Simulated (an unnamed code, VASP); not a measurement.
**InSb in VASP and in the unnamed code**

```
In Sb
1.0
     0.00000    3.30098    3.36724
     3.30098    0.00000    3.36724
     3.30098    3.30098    0.00000
In Sb
1 1
Direct
  0.00000 0.00000 0.00000
  0.25000 0.25000 0.25000
```

Change from the starting cell: strained cell.

Alike in both runs: functional PBE; k mesh 10 × 10 × 10; occupations gaussian, width 0.1 eV; no spin polarisation.

The unnamed code relaxed the structure, and its values are those at the end. VASP's run is a single point on that final structure, the one shown.

|  | VASP | unnamed code |
| --- | --- | --- |
| version | VASP 6.6.1 | unnamed code |
| potentials or method | VASP PAW PBE potentials, release 64 (In_d, Sb) | scalar-relativistic, plane waves, PAW |
| plane-wave cutoff (eV) | 500 | 420 |
| valence electrons in the cell | 18 | 28 |

|  | VASP | unnamed code | unnamed code less VASP |
| --- | --- | --- | --- |
| gap on the k mesh at the Fermi level (eV) | none | none | - |
| pressure (GPa) | -0.2 | -0.2 | +0.02 |

A gap of «none» marks a metal or a gap that the smearing closes. VASP's potentials hold 18 valence electrons a cell and the unnamed code's 28, so a difference there can come from the potentials and not from the codes. The unnamed code's warnings: stress scf threshold loose.

Neither program's run includes spin-orbit coupling.

How long it took:

|  | VASP | unnamed code |
| --- | --- | --- |
| wall time | not given | 15 s |
| run on | 1 core | 4 threads |
| processor | Intel Xeon 8259CL | AMD EPYC 7571 |
| launch command | `mpirun -np 1 vasp_std > vasp.out` | `dft run input.yaml --threads 4 --pin off --max-ram 8192MiB --backend cpu --events-out ev --progress --plain --runs-dir out` |

Each run was timed once on a shared host, so it is rough. The unnamed code's time covers its whole relaxation. The unnamed code was a development build. These times show the scale of the cost.
